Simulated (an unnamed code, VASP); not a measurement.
## SnTe in VASP and in the unnamed code

File POSCAR:

```
SnTe
1.0
    3.8918236295      0.0000000000      0.0000000000
    0.0000000000      3.8918236295      0.0000000000
    0.0000000000      0.0000000000      3.8918236295
Sn Te
1 1
Direct
    0.0000000000      0.0000000000      0.0000000000
    0.5000000000      0.5000000000      0.5000000000
```

File INCAR.step1:

```
  PREC = Accurate
  ENCUT = 520
  EDIFF = 1E-5
  ISMEAR = -1
  SIGMA = 0.02
  LREAL = F
  LASPH = T
  NELM = 100
  ALGO = Normal
  ISIF = 2
  LWAVE = T
  LCHARG = F
  NBANDS = 17
  GGA = PE
```

INCAR.step2

```
  PREC = Accurate
  ENCUT = 520
  EDIFF = 1E-6
  ISMEAR = -1
  SIGMA = 0.02
  LREAL = F
  LASPH = T
  NELM = 100
  ALGO = Normal
  ISIF = 2
  LWAVE = F
  LCHARG = F
  GGA = PE
  LHFCALC = T
  AEXX = 0.75
  HFSCREEN = 0.5
  PRECFOCK = Normal
  NBANDS = 17
  ISTART = 1
```

KPOINTS

```
regular mesh
0
Gamma
  4 4 4
```

Input for the unnamed code:

```yaml
crystal:
  lattice:
    - [3.8918236295, 0.0, 0.0]
    - [0.0, 3.8918236295, 0.0]
    - [0.0, 0.0, 3.8918236295]
  atoms:
    - { symbol: Sn, position: [0.0, 0.0, 0.0] }
    - { symbol: Te, position: [0.5, 0.5, 0.5] }
kpoints:
  mp_grid: { grid: [4, 4, 4] }
hamiltonian:
  xc: { exchange: pbe, correlation: pbe, exx: { coeff: 0.75, omega: 0.5 } }
scf:
  occupations: { method: fermi_dirac, width: 0.02 }
  n_extra_bands: 4
output:
  forces: true
  stress: true
  eigenvalues: true
```

Alike in both runs: task single point; functional PBE-based screened hybrid with a share of 0.75 of exact exchange and HFSCREEN = 0.5; k mesh 4 × 4 × 4; occupations fermi-dirac, width 0.02 eV; no spin polarisation.

|  | VASP | unnamed code |
| --- | --- | --- |
| version | VASP 6.6.1 | unnamed code |
| potentials or method | VASP PAW PBE potentials, release 64 (Sn_d, Te) | plane waves |
| plane-wave cutoff (eV) | 520 | 420 |
| valence electrons in the cell | 20 | 30 |

|  | VASP | unnamed code | unnamed code less VASP |
| --- | --- | --- | --- |
| pressure (GPa) | -1.8 | -1.1 | +0.73 |

VASP's potentials were made for PBE, not for PBE-based screened hybrid. VASP's potentials hold 20 valence electrons a cell and the unnamed code's 30, so a difference there can come from the potentials and not from the codes. The unnamed code's warnings: filled band counts differ across k points, stress exchange threshold loose, stress scf threshold loose.

The k mesh is coarse, so the values compare programs but aren't converged. Neither program's run includes spin-orbit coupling.

Run times:

|  | VASP | unnamed code |
| --- | --- | --- |
| wall time | not given | 13 s |
| run on | 1 core | 4 threads |
| processor | Intel Xeon 8259CL | Intel Xeon Platinum 8259CL (Skylake/Cascade Lake) |
| launch command | `mpirun -np 1 vasp_std > vasp.out` | `dft run input.yaml --threads 4 --pin off --max-ram 3686MiB --backend cpu --events-out ev --progress --plain --runs-dir out` |

Each time is that of a single run on a shared host, so it is rough. A run may also have computed things that aren't shown. The unnamed code was a development build. These times show the scale of the cost.
